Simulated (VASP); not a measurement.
Set up this calculation in VASP 6.6.1, as the native input.

* Task: single point
* Functional: r2SCAN
* Potentials or basis: VASP PAW PBE potentials, release 64 (Tl_d)
* Cutoff: 520 eV
* k mesh: 13 × 13 × 13
* Occupations: fermi-dirac, width 0.1 eV
* Spin: no spin polarisation
* Dipole correction: no
* Further INCAR settings: ALGO = Normal; EDIFF = 1e-06; NBANDS = 12

Tl:

```xyz
1
Lattice="-1.9059 1.9059 1.9059 1.9059 -1.9059 1.9059 1.9059 1.9059 -1.9059" Properties=species:S:1:pos:R:3 pbc="T T T"
Tl    0.0000    0.0000    0.0000
```

This isn't the form of Tl at room conditions, which is hcp.

The input as run:

POSCAR

```
Tl
1.0
   -1.9058531986      1.9058531986      1.9058531986
    1.9058531986     -1.9058531986      1.9058531986
    1.9058531986      1.9058531986     -1.9058531986
Tl
1
Direct
    0.0000000000      0.0000000000      0.0000000000
```

INCAR.step1

```
SYSTEM = Tl
ALGO = Normal ; EDIFF = 1E-4
ENCUT = 520 ; GGA = PE
ISMEAR = -1 ; LASPH = .TRUE.
LCHARG = .FALSE. ; LREAL = .FALSE.
LWAVE = .TRUE. ; NBANDS = 12
NELM = 80 ; PREC = Accurate
SIGMA = 0.1
```

INCAR.step2

```
SYSTEM = Tl
ALGO = Normal ; EDIFF = 1E-6
ENCUT = 520 ; ISIF = 2
ISMEAR = -1 ; ISTART = 1
LASPH = .TRUE. ; LCHARG = .FALSE.
LMIXTAU = .TRUE. ; LREAL = .FALSE.
LWAVE = .FALSE. ; METAGGA = R2SCAN
NBANDS = 12 ; NELM = 80
PREC = Accurate ; SIGMA = 0.1
```

KPOINTS

```
k-points
0
G
  13 13 13
  0 0 0
```

Potentials or basis: VASP PAW PBE potentials, release 64 (Tl_d).

Launch:

```console
$ cat potpaw_PBE.64/Tl_d/POTCAR > POTCAR
$ cp INCAR.step1 INCAR
$ mpirun -np 1 vasp_std > vasp.out
$ cp INCAR.step2 INCAR
$ mpirun -np 1 vasp_std > vasp.out
```

Results of the run:

```json
{
  "Pressure": "3.3 GPa",
  "Band gap on the k mesh": "zero (an odd number of electrons rules out a gap without spin polarisation)"
}
```

Caveat: the cell stands under pressure; the PAW data sets were made with another functional, which shifts forces and pressure a little; spin-orbit coupling is left out, which moves the levels of the heavy elements.

Wall time 2.9 min on 1 thread of Intel Xeon 8259CL, on a shared host, peak memory 0.18 GiB.
